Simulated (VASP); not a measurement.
# W3C in VASP: further runs

W3C is run at these levels: PBEsol; tasks: single point.

All numbers are computed with VASP 6.6.1; they aren't measurements. Logs are shortened: lines on timing, memory, paths and dates and some standing lists are left out, and cuts for length are marked.

## (1) The cell of the first run

The cell holds a slab with vacuum, 4 atoms: a = 2.732 Å, b = 2.732 Å, c = 21.316 Å, α = 90.00°, β = 90.00°, γ = 109.47°.

## (2) Single point, PBEsol

The input, INCAR:

```
PREC     = Accurate       # precision mode
ENCUT    = 520            # plane-wave cutoff, eV
EDIFF    = 1E-7           # SCF threshold, eV
ISMEAR   = 0              # smearing method
SIGMA    = 0.1            # smearing width, eV
LREAL    = False          # projectors in reciprocal space
LASPH    = True           # aspherical terms in the spheres
NELM     = 60             # most SCF steps
ALGO     = Normal         # electronic algorithm
ISIF     = 2              # what is computed and relaxed
LWAVE    = False          # write WAVECAR
LCHARG   = False          # write CHGCAR
LDIPOL   = True         
IDIPOL   = 3            
DIPOL    = 0.5 0.5 0.339
GGA      = PS             # functional
NBANDS   = 31             # bands
```

The input, KPOINTS:

```
Automatic mesh
0
Gamma
  10 10 1
```

The input, POSCAR:

```
W3C
1.0
    2.7317561349      0.0000000000      0.0000000000
   -0.9105853783      2.5755243833      0.0000000000
    0.0000000000      0.0000000000     21.3158546942
W C
3 1
Direct
    0.5000000000      0.5000000000      0.1876537468
    0.0000000000      0.0000000000      0.2888907691
    0.5000000000      0.5000000000      0.3901253228
    0.8333333333      0.8333333333      0.4905200774
```

Potentials or basis: VASP PAW PBE potentials, release 64 (W_sv, C).

Launch:

```sh
$ cat potpaw_PBE.64/W_sv/POTCAR potpaw_PBE.64/C/POTCAR > POTCAR
$ mpirun -np 1 vasp_std > vasp.out
```

OUTCAR:

```text
PREC = Accurate
   ENCUT = 520
   EDIFF = 1E-7
   ISMEAR = 0
   LREAL = False
   LASPH = True
   NELM = 60
   ISIF = 2
   GGA = PS

 ion  position               nearest neighbor table
   1  0.500  0.500  0.188-   2 2.67   2 2.67   2 3.10   2 3.10
   2  0.000  0.000  0.289-   3 2.67   3 2.67   1 2.67   1 2.67   3 3.10   3 3.10   1 3.10   1 3.10

   3  0.500  0.500  0.390-   4 2.38   2 2.67   2 2.67   2 3.10   2 3.10
   4  0.833  0.833  0.491-   3 2.38

  LATTYP: Found a base centered orthorhombic cell.
 ALAT       =     3.1543602796
 B/A-ratio  =     1.4142135624
 C/A-ratio  =     6.7575840439

  Lattice vectors:

 A1 = (   2.7317561349,   0.0000000000,   0.0000000000)
 A2 = (  -0.9105853783,   2.5755243833,   0.0000000000)
 A3 = (   0.0000000000,   0.0000000000,  21.3158546942)

Analysis of symmetry for initial positions (statically):
=====================================================================
 Subroutine PRICEL returns:
 Original cell was already a primitive cell.

 Routine SETGRP: Setting up the symmetry group for a
 base centered orthorhombic supercell.

 Subroutine GETGRP returns: Found  2 space group operations
 (whereof  2 operations were pure point group operations)
 out of a pool of  8 trial point group operations.

The static configuration has the point symmetry C_1h.

Analysis of symmetry for dynamics (positions and initial velocities):
=====================================================================
 Subroutine PRICEL returns:
 Original cell was already a primitive cell.

 Routine SETGRP: Setting up the symmetry group for a
 base centered orthorhombic supercell.

 Subroutine GETGRP returns: Found  2 space group operations
 (whereof  2 operations were pure point group operations)
 out of a pool of  8 trial point group operations.

The dynamic configuration has the point symmetry C_1h.

 Subroutine INISYM returns: Found  2 space group operations
 (whereof  2 operations are pure point group operations),
 and found     1 'primitive' translations

----------------------------------------------------------------------------------------

                                     Primitive cell

  volume of cell :     149.9721

  direct lattice vectors                    reciprocal lattice vectors
     2.731756135  0.000000000  0.000000000     0.366064887  0.129423482  0.000000000
    -0.910585378  2.575524383  0.000000000     0.000000000  0.388270446  0.000000000
     0.000000000  0.000000000 21.315854694     0.000000000  0.000000000  0.046913437

  length of vectors
     2.731756135  2.731756135 21.315854694     0.388270446  0.388270446  0.046913437

  position of ions in fractional coordinates (direct lattice)
     0.500000000  0.500000000  0.187653747
     0.000000000  0.000000000  0.288890769
     0.500000000  0.500000000  0.390125323
     0.833333333  0.833333333  0.490520077

  ion indices of the primitive-cell ions
   primitive index   ion index
                 1           1
                 2           2
                 3           3
                 4           4

----------------------------------------------------------------------------------------

 KPOINTS: Automatic mesh

Automatic generation of k-mesh.
 Grid dimensions read from file:
 generate k-points for:   10   10    1

 Generating k-lattice:

  Cartesian coordinates                     Fractional coordinates (reciprocal lattice)
     0.036606489  0.012942348  0.000000000     0.100000000  0.000000000  0.000000000
     0.000000000  0.038827045  0.000000000     0.000000000  0.100000000  0.000000000
     0.000000000  0.000000000  0.046913437     0.000000000  0.000000000  1.000000000

  Length of vectors
     0.038827045  0.038827045  0.046913437

  Shift w.r.t. Gamma in fractional coordinates (k-lattice)
     0.000000000  0.000000000  0.000000000

 Subroutine IBZKPT returns following result:
 ===========================================

 Found     31 irreducible k-points:

 Following reciprocal coordinates:
            Coordinates               Weight
  0.000000  0.000000  0.000000      1.000000
  0.100000 -0.000000  0.000000      4.000000
  0.200000 -0.000000  0.000000      4.000000
  0.300000 -0.000000  0.000000      4.000000
  0.400000 -0.000000  0.000000      4.000000
  0.500000  0.000000  0.000000      2.000000
[... 16 lines left out ...]
  0.300000  0.300000  0.000000      2.000000
  0.400000  0.300000  0.000000      4.000000
 [... further k-points ...]
   k-points           NKPTS =     31   k-points in BZ     NKDIM =     31   number of bands    NBANDS=     31
   number of dos      NEDOS =    301   number of ions     NIONS =      4
   total plane-waves  NPLWV =  64000
   dimension x,y,z NGX =    20 NGY =   20 NGZ =  160
   dimension x,y,z NGXF=    40 NGYF=   40 NGZF=  320
   ions per type =               3   1
   NGX,Y,Z   is equivalent  to a cutoff of  12.17, 12.17, 12.48 a.u.
   NGXF,Y,Z  is equivalent  to a cutoff of  24.34, 24.34, 24.96 a.u.
 SYSTEM =  unknown system
   PREC   = accura    normal or accurate (medium, high low for compatibility)
   ISTART =      0    job   : 0-new  1-cont  2-samecut
   ICHARG =      2    charge: 1-file 2-atom 10-const
   ISPIN  =      1    spin polarized calculation?
   LNONCOLLINEAR =      F non collinear calculations
   LSORBIT =      F    spin-orbit coupling
   LASPH  =      T    aspherical Exc in radial PAW
   ENCUT  =  520.0 eV  38.22 Ry    6.18 a.u.   5.08  5.08 39.63*2*pi/ulx,y,z
   NELM   =     60;   NELMIN=  2; NELMDL= -5     # of ELM steps
   EDIFF  = 0.1E-06   stopping-criterion for ELM
   LREAL  =      F    real-space projection
   EDIFFG = 0.1E-05   stopping-criterion for IOM
   NSW    =      0    number of steps for IOM
   IBRION =     -1    ionic relax: 0-MD 1-quasi-New 2-CG
   NFREE  =      0    steps in history (QN), initial steepest desc. (CG)
   ISIF   =      2    stress and relaxation
   ISYM   =      2    0-nonsym 1-usesym 2-fastsym
   POTIM  = 0.5000    time-step for ionic-motion
   TEBEG  =    0.0;   TEEND  =   0.0 temperature during run
   PSTRESS=    0.0 pullay stress
   NELECT =      46.0000    total number of electrons
   NUPDOWN=      -1.0000    fix difference up-down
   EMIN   =  10.00;   EMAX   =-10.00  energy-range for DOS
   EFERMI =   0.00;   METHOD = LEGACY
   ISMEAR =     0;   SIGMA  =   0.10  broadening in eV -4-tet -1-fermi 0-gaus
   EFERMI_NEDOS =   21; number of points for ismear=-14 and -15
   IALGO  =     38    algorithm
   IMIX   =      4    mixing-type and parameters
     AMIX     =   0.40;   BMIX     =  1.00
     AMIX_MAG =   1.60;   BMIX_MAG =  1.00
  volume/ion in A,a.u.               =      37.49       253.02
  Fermi-wavevector in a.u.,A,eV,Ry     =   1.104055  2.086361 16.584647  1.218937
  Thomas-Fermi vector in A             =   2.240522
   LORBIT       =      0    0 simple, 1 ext, 2 COOP (PROOUT), +10 PAW based schemes
   GGA     = PS    functional components
   LHFCALC =     F    Hartree Fock is set to
   AEXX    =    0.0000 exact exchange contribution
   IVDW    =     0    specifies the selected vdW correction
   LEPSILON=     F    determine dielectric tensor
   LRPA    =     F    only Hartree local field effects (RPA)
 non-spin polarized calculation
 Gauss-broadening in eV      SIGMA  =   0.10
  energy-cutoff  :      520.00
  volume of cell :      149.97
 maximum number of plane-waves:      4078
   NGX = 11   NGY = 11   NGZ = 79

 dipolmoment           0.000000      0.000000     -0.042157 electrons x Angstroem

 number of electron      46.0000009 magnetization

 dipolmoment           0.000000      0.000000      0.074248 electrons x Angstroem

 Free energy of the ion-electron system (eV)
  ---------------------------------------------------
  ext. energy  EPLUGINS =         0.00000000
  ---------------------------------------------------
  free energy    TOTEN  =       -43.99012004 eV

  energy without entropy =      -43.97318412  energy(sigma->0) =      -43.98165208

 E-fermi :   0.1888     XC(G=0):  -6.0193

 val. band max:        0.1045174539   @ k =  -0.2000   0.1000   0.0000
 cond. band min:       0.2005474428   @ k =   0.4000   0.1000   0.0000
 fundamental gap:      0.0960299889
 Fermi energy:         0.1888252374

 k-point     1 :       0.0000    0.0000    0.0000
  band No.  band energies     occupation
      1     -73.9743      2.00000
      2     -73.8423      2.00000
      3     -73.6982      2.00000
      4     -38.6853      2.00000
      5     -38.1514      2.00000
      6     -37.9003      2.00000
[... 23 lines left out ...]
     30       2.8889      0.00000
     31       3.2990      0.00000

 k-point     2 :       0.1000   -0.0000    0.0000
  band No.  band energies     occupation
      1     -73.9660      2.00000
      2     -73.8357      2.00000
      3     -73.6930      2.00000
      4     -38.6574      2.00000
      5     -38.1903      2.00000
      6     -37.9144      2.00000
[... 23 lines left out ...]
     30       2.9676      0.00000
     31       3.0880      0.00000

 k-point     3 :       0.2000   -0.0000    0.0000
  band No.  band energies     occupation
      1     -73.9444      2.00000
      2     -73.8184      2.00000
      3     -73.6793      2.00000
      4     -38.5896      2.00000
      5     -38.3197      2.00000
      6     -38.0431      2.00000
[... 23 lines left out ...]
     30       3.0294      0.00000
     31       3.1685      0.00000

 k-point     4 :       0.3000   -0.0000    0.0000
  band No.  band energies     occupation
      1     -73.9173      2.00000
      2     -73.7971      2.00000
      3     -73.6625      2.00000
      4     -38.5687      2.00000
      5     -38.5252      2.00000
      6     -38.2388      2.00000
[... 23 lines left out ...]
     30       3.0915      0.00000
     31       3.3777      0.00000

 k-point     5 :       0.4000   -0.0000    0.0000
  band No.  band energies     occupation
      1     -73.8951      2.00000
      2     -73.7798      2.00000
      3     -73.6491      2.00000
      4     -38.7213      2.00000
      5     -38.6844      2.00000
      6     -38.3526      2.00000
[... 23 lines left out ...]
     30       3.4427      0.00000
     31       3.8928      0.00000
[... 542 lines left out ...]
     30       2.6895      0.00000
     31       3.1428      0.00000

 k-point    22 :      -0.2000    0.2000    0.0000
  band No.  band energies     occupation
      1     -73.9295      2.00000
      2     -73.8001      2.00000
      3     -73.6589      2.00000
      4     -38.5700      2.00000
      5     -38.1410      2.00000
      6     -38.0743      2.00000
[... 23 lines left out ...]
     30       2.5546      0.00000
     31       3.1651      0.00000

 k-point    23 :       0.3000    0.3000    0.0000
  band No.  band energies     occupation
      1     -73.8690      2.00000
      2     -73.7548      2.00000
      3     -73.6259      2.00000
      4     -38.5481      2.00000
      5     -38.4800      2.00000
      6     -38.3826      2.00000
[... 23 lines left out ...]
     30       3.3285      0.00000
     31       3.6296      0.00000

 k-point    24 :       0.4000    0.3000    0.0000
  band No.  band energies     occupation
      1     -73.8584      2.00000
      2     -73.7413      2.00000
      3     -73.6108      2.00000
      4     -38.6019      2.00000
      5     -38.5699      2.00000
      6     -38.4111      2.00000
[... 23 lines left out ...]
     30       4.0782      0.00000
     31       4.5817      0.00000

 [... further k-points ...]

------------------------ aborting loop because EDIFF is reached ----------------------------------------

 vacuum level on the upper side and lower side of the slab       (xc-potential included)         0.806        -1.068

  FORCE on cell =-STRESS in cart. coord.  units (eV):
  Direction    XX          YY          ZZ          XY          YZ          ZX
  --------------------------------------------------------------------------------------
  -------------------------------------------------------------------------------------
  Total       -4.4172368     -4.6946324     -5.4904599     -0.3922967     -0.1639345     -0.1159183
  in kB      -47.1901024    -50.1535677    -58.6555298     -4.1909728     -1.7513401     -1.2383754
  external PRESSURE =     -51.9997333 kB  Pullay stress =       0.0000000 kB

 VOLUME and BASIS-vectors are now :
 -----------------------------------------------------------------------------
  energy-cutoff  :      520.00
  volume of cell :      149.97
      direct lattice vectors                 reciprocal lattice vectors
     2.731756135  0.000000000  0.000000000     0.366064887  0.129423482  0.000000000
    -0.910585378  2.575524383  0.000000000     0.000000000  0.388270446  0.000000000
     0.000000000  0.000000000 21.315854694     0.000000000  0.000000000  0.046913437

 POSITION                                       TOTAL-FORCE (eV/Angst)
 -----------------------------------------------------------------------------------
      0.91059      1.28776      4.00000         0.041701      0.058974      0.085701
      0.00000      0.00000      6.15795        -0.117360     -0.165972     -0.812108
      0.91059      1.28776      8.31585         0.164039      0.231987      3.922494
      1.51764      2.14627     10.45585        -0.088381     -0.124989     -3.196088
 -----------------------------------------------------------------------------------
    total drift:                               -0.000050     -0.000070     -0.000088

  FREE ENERGIE OF THE ION-ELECTRON SYSTEM (eV)
  ---------------------------------------------------
  free  energy   TOTEN  =       -43.9901200374 eV

  energy  without entropy=      -43.9731841171  energy(sigma->0) =      -43.98165208

 vacuum level on the upper side and lower side of the slab         6.954         5.030
```

Run time: 8.2 min. Hardware: 1 thread of Intel Xeon 8259CL, shared host; peak memory 0.32 GiB.

Results:

* Free energy: -43.9901 eV
* Largest force: 3.933 eV/Å
* Band gap on the k mesh: zero (bands 23 and 24 overlap by 1.40 eV)

Forces in eV/Å, atoms in the order of the input:
```
W    0.042  0.059  0.086
W   -0.117 -0.166 -0.812
W    0.164  0.232  3.922
C   -0.088 -0.125 -3.196
```

Levels at points of the mesh, in eV from the Fermi level:
| k point | band 19 | band 20 | band 21 | band 22 | band 23 | band 24 | band 25 | band 26 | band 27 | band 28 |
| --- | --- | --- | --- | --- | --- | --- | --- | --- | --- | --- |
| (0.00, 0.00, 0.00) | -1.85 | -1.41 | -1.29 | -1.06 | -0.65 | 0.33 | 1.65 | 1.85 | 1.94 | 2.30 |
| (0.50, 0.00, 0.00) | -3.07 | -2.44 | -1.36 | -0.54 | 0.82 | 1.75 | 1.98 | 2.28 | 2.63 | 3.03 |
| (0.50, 0.50, 0.00) | -2.98 | -2.04 | -0.60 | 0.22 | 0.83 | 0.96 | 1.63 | 2.01 | 2.98 | 3.49 |

Caveat: the PAW data sets were made with another functional, which shifts forces and pressure a little; spin-orbit coupling is left out, which moves the levels of the heavy elements.

## (3) Single point, PBEsol

The input, INCAR:

```
SYSTEM = W3C
PREC = Accurate
ENCUT = 520
EDIFF = 1E-6
ISMEAR = 0
SIGMA = 0.1
LREAL = .False.
LASPH = .True.
NELM = 80
ALGO = Normal
ISIF = 2
LWAVE = .False.
LCHARG = .False.
LDIPOL = .True.
IDIPOL = 3
DIPOL = 0.5 0.5 0.349
GGA = PS
NBANDS = 31
```

The input, KPOINTS:

```
regular mesh
0
Gamma
  10 10 1
  0 0 0
```

POSCAR, as its differences from that of step 2:

```diff
@@ -11,2 +11,2 @@
     0.5000000000      0.5000000000      0.3901253228
-    0.8333333333      0.8333333333      0.4905200774
+    0.8333333333      0.8333333333      0.5275816924
```

Potentials or basis: VASP PAW PBE potentials, release 64 (W_sv, C).

Launch:

```sh
$ cat potpaw_PBE.64/W_sv/POTCAR potpaw_PBE.64/C/POTCAR > POTCAR
$ mpirun -np 1 vasp_std > vasp.out
```

Run time: 7.4 min. Hardware: 1 thread of Intel Xeon 8259CL, shared host; peak memory 0.31 GiB.

It converged, with:

```yaml
Free_energy: -41.9285 eV
Largest_force: 2.015 eV/Å
Band_gap_on_the_k_mesh: zero (bands 23 and 24 overlap by 1.25 eV)
```

Forces on the atoms (eV/Å):
```
W    0.009  0.013 -0.011
W   -0.033 -0.047 -0.323
W    0.013  0.019  2.015
C    0.010  0.015 -1.681
```

Levels at points of the mesh, in eV from the Fermi level:
| k point | band 20 | band 21 | band 22 | band 23 | band 24 | band 25 | band 26 | band 27 |
| --- | --- | --- | --- | --- | --- | --- | --- | --- |
| (0.00, 0.00, 0.00) | -1.37 | -1.31 | -1.01 | -0.63 | 0.20 | 1.72 | 1.99 | 2.04 |
| (0.50, 0.00, 0.00) | -2.42 | -1.49 | -0.42 | 0.66 | 1.58 | 1.90 | 2.19 | 2.27 |
| (0.50, 0.50, 0.00) | -2.00 | -0.14 | 0.35 | 0.47 | 0.73 | 1.28 | 1.67 | 2.44 |

Caveat: the PAW data sets were made with another functional, which shifts forces and pressure a little; spin-orbit coupling is left out, which moves the levels of the heavy elements.

(Continued in part 2 of 2.)

The gap in the log of VASP goes by the Fermi energy; the results here count the filled bands.